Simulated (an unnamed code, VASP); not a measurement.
**Be2Au in VASP and in the unnamed code**

```
CELL_PARAMETERS angstrom
3.85882 0.00000 0.00000
-1.92941 3.34183 0.00000
0.00000 0.00000 2.68966
ATOMIC_POSITIONS crystal
Be 0.33333 0.66667 0.50000
Be 0.66667 0.33333 0.50000
Au 0.00000 0.00000 0.00000
```

Alike in both runs: task relaxation of cell and atoms; functional PBE; k mesh 12 × 12 × 18; occupations gaussian, width 0.1 eV; no spin polarisation.

|  | VASP | unnamed code |
| --- | --- | --- |
| version | VASP 6.6.1 | unnamed code |
| potentials or method | VASP PAW PBE potentials, release 64 (Be, Au), cutoff 600 eV | scalar-relativistic, plane waves, PAW |
| valence electrons in the cell | 15 | 23 |

|  | VASP | unnamed code | unnamed code less VASP |
| --- | --- | --- | --- |
| gap on the k mesh at the Fermi level, each at its own relaxed structure (eV) | none | none | - |
| relaxed volume (Å³/atom) | 11.57 | 11.58 | +0.003 |
| relaxed length of the cell vector where the two differ most (Å) | 2.674 | 2.676 | +0.0019 |

A gap of «none» marks a metal or a gap that the smearing closes. VASP's potentials hold 15 valence electrons a cell and the unnamed code's 23, so a difference there can come from the potentials and not from the codes.

Spin-orbit coupling is off throughout.

How long it took:

- unnamed code: 23 s of wall time on 1 thread of an Intel Xeon Platinum 8488C (Sapphire Rapids), started by `dft run input.yaml --threads 1 --pin off --max-ram 2560MiB --backend cpu --events-out ev --progress --plain --runs-dir out`.

Each time is that of a single run on a host shared with other jobs, which can slow it. The unnamed code's time covers its whole relaxation, of 5 steps. The unnamed code was a development build. These times show the scale of the cost.
